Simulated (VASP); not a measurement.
A run of VASP 6.6.1 is set up as follows.

Contents of INCAR:

```
SYSTEM = GaN
  PREC = Accurate
  ENCUT = 520
  EDIFF = 1E-6
  ISMEAR = 0
  SIGMA = 0.05
  LREAL = Auto
  LASPH = .True.
  NELM = 80
  ALGO = Normal
  ISIF = 2
  LWAVE = .False.
  LCHARG = .False.
  GGA = PE
  NBANDS = 86
  ISYM = 0
```

The input KPOINTS:

```
regular mesh
0
Gamma
  8 5 3
  0 0 0
```

File POSCAR:

```
GaN
1.0
    1.6092144556     -2.7872411973      0.0000000000
    0.0000000000      0.0000000000     -5.2430304416
   10.4598939611      4.1808617961      0.0000000000
Ga N
8 8
Direct
    0.0833333334      0.0008683130      0.8333333333
    0.9583333334      0.0008683130      0.0833333333
    0.3333333334      0.0008683130      0.3333333333
   -0.2916666666      0.0008683130      0.5833333333
    0.5416666667      0.5008683130      0.9166666667
    0.4166666667      0.5008683130      0.1666666667
    0.7916666667      0.5008683130      0.4166666667
    0.1666666667      0.5008683130      0.6666666667
    0.0833333334      0.6241316870      0.8333333333
    0.9583333334      0.6241316870      0.0833333333
    0.3333333334      0.6241316870      0.3333333333
   -0.2916666666      0.6241316870      0.5833333333
    0.5416666667      0.1241316870      0.9166666667
    0.4166666667      0.1241316870      0.1666666667
    0.7916666667      0.1241316870      0.4166666667
    0.1666666667      0.1241316870      0.6666666667
```

Potentials or basis: VASP PAW PBE potentials, release 64 (Ga_d, N).

The run is started by

```sh
$ cat potpaw_PBE.64/Ga_d/POTCAR potpaw_PBE.64/N/POTCAR > POTCAR
$ mpirun -np 1 vasp_std > vasp.out
```

(1) What does it give for the pressure?

(2) What does it give for the largest force?

(3) Estimate the band gap on the k mesh.

Results:

(1) -0.9 GPa.

(2) 0.657 eV/Å.

(3) 0.93 eV, direct.

Time and hardware: the PBE single point behind this (16 atoms in its input) took 31 min of wall time on one MPI rank of Intel Xeon 6975P-C. The host was shared with other jobs, which can slow a run.
